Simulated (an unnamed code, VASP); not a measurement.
**BaTe: VASP beside the unnamed code**

```
Ba Te
1.0
     0.00000    3.70901    3.48467
     3.70901    0.00000    3.48467
     3.70901    3.70901    0.00000
Ba Te
1 1
Direct
  0.00000 0.00000 0.00000
  0.50000 0.50000 0.50000
```

Change from the starting cell: epitaxial_xy strain +5.0%.

Alike in both runs: task single point; functional HSE06; k mesh 4 × 4 × 4; no spin polarisation.

|  | VASP | unnamed code |
| --- | --- | --- |
| version | VASP 6.6.1 | unnamed code |
| potentials or method | VASP PAW PBE potentials, release 64 (Ba_sv, Te) | plane waves, PAW |
| plane-wave cutoff (eV) | 520 | 420 |
| occupations | gaussian, width 0.01 eV | fixed |
| valence electrons in the cell | 16 | 26 |

The unnamed code gave:

```
gap on the k mesh at the Fermi level (eV)                     : 2.43
pressure (GPa)                                                : -2.0
traceless stress, the component that is largest in VASP (GPa) : 1.76
```

Q: Which values does VASP return?

A: gap on the k mesh at the Fermi level (eV): 2.38; pressure (GPa): -1.9; traceless stress, the component that is largest in VASP (GPa): 1.86.

VASP's potentials hold 16 valence electrons a cell and the unnamed code's 26, so a difference there can come from the potentials and not from the codes. The unnamed code's warnings: stress exchange threshold loose, stress scf threshold loose.

Neither program's run includes spin-orbit coupling.

Run times:

- unnamed code: 50 s of wall time on 4 threads of an Arm Neoverse N1, started by `dft run input.yaml --threads 4 --pin off --max-ram 4608MiB --backend cpu --events-out ev --progress --plain --runs-dir out`.

Each run was timed once on a host shared with other jobs, which can slow it. A time includes anything else that the run computed. The unnamed code was a development build.
